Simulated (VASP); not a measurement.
Input of a VASP 6.6.1 run:

Contents of INCAR:

```
PREC = Accurate
ENCUT = 520
EDIFF = 1E-8
ISMEAR = -1
SIGMA = 0.15
LREAL = F
LASPH = T
NELM = 100
ALGO = Normal
ISIF = 2
LWAVE = F
LCHARG = F
GGA = PE
NBANDS = 26
IBRION = 8
NSW = 1
```

Contents of KPOINTS:

```
regular mesh
0
Gamma
  8 8 8
```

The input POSCAR:

```
Si
1.0
   -3.3180000000      3.3180000000      3.3180000000
    3.3180000000     -3.3180000000      3.3180000000
    3.3180000000      3.3180000000     -3.3180000000
Si
8
Direct
    0.2033981741      0.2033981741      0.2033981741
    0.5000000000      0.0000000000      0.2966018259
    0.2966018259      0.5000000000      0.0000000000
    0.0000000000      0.2966018259      0.5000000000
    0.7966018259      0.7966018259      0.7966018259
    0.5000000000      0.0000000000      0.7033981741
    0.7033981741      0.5000000000      0.0000000000
    0.0000000000      0.7033981741      0.5000000000
```

Potentials or basis: VASP PAW PBE potentials, release 64 (Si).

Command:

```bash
$ cat potpaw_PBE.64/Si/POTCAR > POTCAR
$ mpirun -np 1 vasp_std > vasp.out
```

Question: What does it give for the highest phonon frequency at Γ?

Answer: 449 cm⁻¹.

Phonon frequencies in cm⁻¹ (negative: imaginary):
```
              q point                                                                                frequencies
(0.000, 0.000, 0.000)  0 0 0 154 154 154 158 158 158 160 370 370 370 384 394 394 394 413 413 413 445 445 449 449
```

Time and hardware: the PBE phonon run behind this took 30 min of wall time on one MPI rank of Intel Xeon Platinum 8259CL (Skylake/Cascade Lake). The host was shared, so the time is rough.
